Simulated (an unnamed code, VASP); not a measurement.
Two plane-wave programs on BN

```xyz
4
Lattice="2.3060 0.0000 0.0000 -1.1530 2.1550 0.0000 0.0000 0.0000 6.2569" Properties=species:S:1:pos:R:3 pbc="T T T"
B     0.0000    1.3962    1.5642
B     1.1530    0.7588    4.6927
N     0.0000    1.5067    4.6927
N     1.1530    0.6483    1.5642
```

Change from the starting cell: normal strain along x -0.0733, normal strain along z -0.0367.

Alike in both runs: functional LDA; k mesh 12 × 12 × 4; occupations gaussian, width 0.05 eV; no spin polarisation.

The unnamed code relaxed the structure, and its values are those at the end. VASP's run is a single point on that final structure, the one shown.

|  | VASP | unnamed code |
| --- | --- | --- |
| version | VASP 6.6.1 | unnamed code |
| potentials or method | VASP PAW LDA potentials, release 64 (B, N), cutoff 520 eV | scalar-relativistic, plane waves, PAW |
| valence electrons in the cell | 16 | 16 |

```csv
,VASP,unnamed code,unnamed code less VASP
gap on the k mesh at the Fermi level (eV),3.69,3.71,+0.015
least direct gap on the mesh (eV),4.51,4.53,+0.015
pressure (GPa),36.6,35.9,-0.69
rms of the force components (eV/Å),0.001,0.003,+0.0022
```

LDA's correlation is that of Perdew and Zunger in VASP and of Perdew and Wang (1992) in the unnamed code. Both programs put the cell under a high pressure, so it lies far from rest at this level. The unnamed code's warnings: stress scf threshold loose.

Cost of the runs:

|  | unnamed code | VASP |
| --- | --- | --- |
| wall time | 11 s | not given |
| run on | 1 thread | 1 core |
| processor | Intel Xeon 6975P-C (Granite Rapids) | AMD EPYC 9R45 (Zen 5) |
| launch command | `dft run input.yaml --threads 1 --pin off --max-ram 2048MiB --backend cpu --events-out ev --progress --plain --runs-dir out` | `mpirun -np 1 vasp_std > vasp.out` |

Each run was timed once on a host shared with other jobs, which can slow it. The unnamed code's time covers its whole relaxation, of 6 steps. The unnamed code was a development build.
